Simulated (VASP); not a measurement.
**K2Sm: relaxation of cell and atoms with PBE**

Crystal: K2Sm.

```xyz
6
Lattice="0.0071 0.0209 3.7343 6.9933 -0.0460 0.0132 -0.0797 12.0136 0.0675" Properties=species:S:1:pos:R:3 pbc="T T T"
K     7.0396    3.8865    1.9740
K     3.3076    9.9961    1.7769
K     3.5290    1.8426    1.9491
K     6.9227    8.0373    1.9240
Sm    6.9742    0.0613    0.0579
Sm    3.5187    6.0660    3.7490
```

- Program: VASP 6.6.1
- Task: relaxation of cell and atoms
- Functional: PBE
- Potentials or basis: VASP PAW PBE potentials, release 64 (K_sv, Sm_3), 4f in core
- Cutoff: 500 eV
- k mesh: 6 × 4 × 2
- Occupations: gaussian, width 0.2 eV
- Spin: no spin polarisation
- Dipole correction: no
- Further INCAR settings: ALGO = Normal; EDIFF = 1e-07; IBRION = 2; EDIFFG = -0.025; NSW = 80; ISIF = 3

The relaxed volume is 51.67 Å³/atom. The relaxed cell is a = 3.719 Å, b = 6.940 Å, c = 12.013 Å, α = 90.19°, β = 90.00°, γ = 89.97°. The space group after relaxing (to 0.1 Å) is P1 (No. 1), the energy gained by relaxing is 6.9 meV/atom and the ionic steps are 13. The pressure after relaxing is 0.0 GPa. The largest force after relaxing is 0.023 eV/Å and the band gap on the k mesh is zero (bands 29 and 30 overlap by 0.78 eV).

Forces on the atoms (eV/Å):
```
K   -0.014 -0.015 -0.010
K    0.010  0.004  0.016
K   -0.008 -0.003 -0.007
K    0.010 -0.004  0.004
Sm   0.007  0.009 -0.009
Sm  -0.006  0.010  0.006
```

The path:
```
step  energy change (eV)  largest force (eV/Å)  pressure (GPa)  volume (Å³)
   1              0.0000                0.1596           -0.10       313.72
   2             -0.0057                0.1520           -0.06       312.20
   3             -0.0179                0.1283            0.07       307.66
   4             -0.0188                0.0768            0.36       298.65
   5             -0.0224                0.1018            0.22       302.86
   6             -0.0284                0.0836            0.15       304.70
   7             -0.0365                0.0375           -0.03       310.16
   8             -0.0365                0.0376           -0.04       310.49
   9             -0.0383                0.0335           -0.03       309.96
  10             -0.0403                0.0313            0.01       308.70
  11             -0.0403                0.0321            0.01       308.53
  12             -0.0409                0.0292            0.00       308.97
  13             -0.0417                0.0229           -0.03       310.00
```

Final structure:
```xyz
6
Lattice="0.0011 0.0001 3.7185 6.9395 -0.0115 0.0015 -0.0199 12.0132 -0.0011" Properties=species:S:1:pos:R:3 pbc="T T T"
K     0.0238    4.0184    1.9041
K     3.4274    9.9977    1.7426
K     3.4853    1.9959    1.9167
K     6.9054    8.0048    1.8697
Sm    6.9081   11.9983    0.0095
Sm    3.4720    5.9914    3.7144
```

Levels at points of the mesh, in eV from the Fermi level:
| k point | band 26 | band 27 | band 28 | band 29 | band 30 | band 31 | band 32 | band 33 | band 34 |
| --- | --- | --- | --- | --- | --- | --- | --- | --- | --- |
| (0.00, 0.00, 0.00) | -2.20 | -1.16 | -0.50 | -0.45 | 0.19 | 0.20 | 0.35 | 0.66 | 0.77 |
| (0.50, 0.00, 0.00) | -0.32 | -0.12 | -0.12 | -0.09 | -0.06 | 0.32 | 0.71 | 0.71 | 1.19 |
| (0.00, 0.50, 0.00) | -2.24 | -0.96 | -0.95 | -0.64 | -0.64 | 0.25 | 0.26 | 0.62 | 0.62 |
| (0.50, 0.50, 0.00) | -0.35 | -0.16 | -0.16 | -0.03 | -0.03 | 0.95 | 0.95 | 1.25 | 1.25 |
| (0.00, 0.00, 0.50) | -2.66 | -0.65 | -0.65 | -0.20 | -0.19 | 0.35 | 0.35 | 0.57 | 0.58 |
| (0.50, 0.00, 0.50) | -0.33 | -0.20 | -0.19 | -0.10 | -0.10 | 0.79 | 0.81 | 0.81 | 0.83 |
| (0.00, 0.50, 0.50) | -2.20 | -1.16 | -1.16 | -0.50 | -0.49 | 0.35 | 0.35 | 0.66 | 0.66 |
| (0.50, 0.50, 0.50) | -0.41 | -0.09 | -0.09 | -0.06 | -0.05 | 1.19 | 1.19 | 1.23 | 1.24 |

Wall time 28 min on 1 thread of Intel(R) Xeon(R) 6975P-C (Granite Rapids) (shared host), peak memory 0.54 GiB.

Caveat: spin-orbit coupling is left out, which moves the levels of the heavy elements; the 4f electrons are frozen in the core, so they carry no moment and show no levels. Spin polarisation is off, so any magnetic state and its effect on volume and gap are missing.
